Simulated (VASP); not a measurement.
A run of VASP 6.6.1 is set up as follows.

The input POSCAR:

```
Cu
1.0
    0.0000000000      1.7817979471      1.7817979471
    1.7817979471      0.0000000000      1.7817979471
    1.7817979471      1.7817979471      0.0000000000
Cu
1
Direct
    0.0000000000      0.0000000000      0.0000000000
```

The input INCAR.step1:

```
SYSTEM = Cu
  ALGO = Normal
  EDIFF = 1E-5
  ENCUT = 660
  GGA = PE
  GGA_COMPAT = .False.
  ISMEAR = 0
  LASPH = .True.
  LCHARG = .False.
  LREAL = .False.
  LWAVE = .True.
  NBANDS = 12
  NELM = 120
  PREC = Accurate
  SIGMA = 0.1
```

Contents of INCAR.step2:

```
SYSTEM = Cu
  ALGO = Normal
  BPARAM = 11.95
  CPARAM = 0.0093
  EDIFF = 1E-6
  ENCUT = 660
  GGA_COMPAT = .False.
  ISIF = 2
  ISMEAR = 0
  ISTART = 1
  IVDW_NL = 2
  LASPH = .True.
  LCHARG = .False.
  LMIXTAU = .True.
  LREAL = .False.
  LUSE_VDW = .True.
  LWAVE = .False.
  METAGGA = R2SCAN
  NBANDS = 12
  NELM = 120
  PREC = Accurate
  SIGMA = 0.1
```

Contents of KPOINTS:

```
k-points
0
Gamma
  20 20 20
  0 0 0
```

Potentials or basis: VASP PAW PBE potentials, release 64 (Cu).

Launch:

```sh
$ cat potpaw_PBE.64/Cu/POTCAR > POTCAR
$ cp INCAR.step1 INCAR
$ mpirun -np 1 vasp_std > vasp.out
$ cp INCAR.step2 INCAR
$ mpirun -np 1 vasp_std > vasp.out
```

Problem. Estimate the pressure.

Solution. 0.5 GPa.

Problem. What does it give for the band gap on the k mesh?

Solution. Zero (an odd number of electrons rules out a gap without spin polarisation).

Caveat: the PAW data sets were made with another functional, which shifts forces and pressure a little.

Timing: the VASP run behind this needed 3.1 min on one MPI rank of Intel Xeon 8481C. The host was shared with other jobs, which can slow a run.
